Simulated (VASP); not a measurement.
Runs of VASP 6.6.1 on Ti. The structure is that of space group Fd-3m (No. 227), or close to it. The cells are those of the table. This isn't the form of Ti at room conditions, which is hcp.

```csv
task,cell,gap on the mesh (eV),pressure (GPa)
relaxation of cell and atoms,"relaxed to 20 GPa from a = 4.016 Å, angles 60.0°, 2 atoms",none,20.0
single point,"a = 3.670 Å, angles 60.0°, 2 atoms",none,5.7
single point,"a = 3.496 Å, angles 60.0°, 2 atoms",none,(a)
single point,"a = 3.891 Å, angles 60.0°, 2 atoms",none,-0.1
single point,"a = 3.610 Å, angles 60.0°, 2 atoms",none,10.8
relaxation of cell and atoms,"relaxed from a = 4.016 Å, angles 60.0°, 2 atoms",none,0.0
relaxation of cell and atoms,"relaxed to 10 GPa from a = 4.016 Å, angles 60.0°, 2 atoms",none,10.0
relaxation of cell and atoms,"relaxed to 5 GPa from a = 4.016 Å, angles 60.0°, 2 atoms",none,5.0
```

Alike in all rows: level PBEsol; potentials or basis VASP PAW PBE potentials, release 64 (Ti_sv); no spin polarisation; k mesh 5 × 5 × 5; cutoff (eV) 500; smearing methfessel-paxton 0.1 eV.

Problem. Fill in the values left out.

Solution. (a) 22.4.

Caveats: all runs use coarse meshes; the PAW data sets were made with another functional, which shifts forces and pressure a little; the cell is relaxed towards a set pressure, so the run minimises the enthalpy, not the energy (at least some runs).

A gap of «none» marks levels without a gap at the run's occupations.

Wall times with 2 atoms in the input: PBEsol single point (4 runs), 7.7 to 21 s each; PBEsol cell relaxation (4 runs), 51 to 72 s each. They ran on one MPI rank of Intel Xeon 8481C. Launch command: `mpirun -np 1 vasp_std > vasp.out`. This isn't a like-for-like benchmark. The hosts were shared with other jobs, which can slow a run.
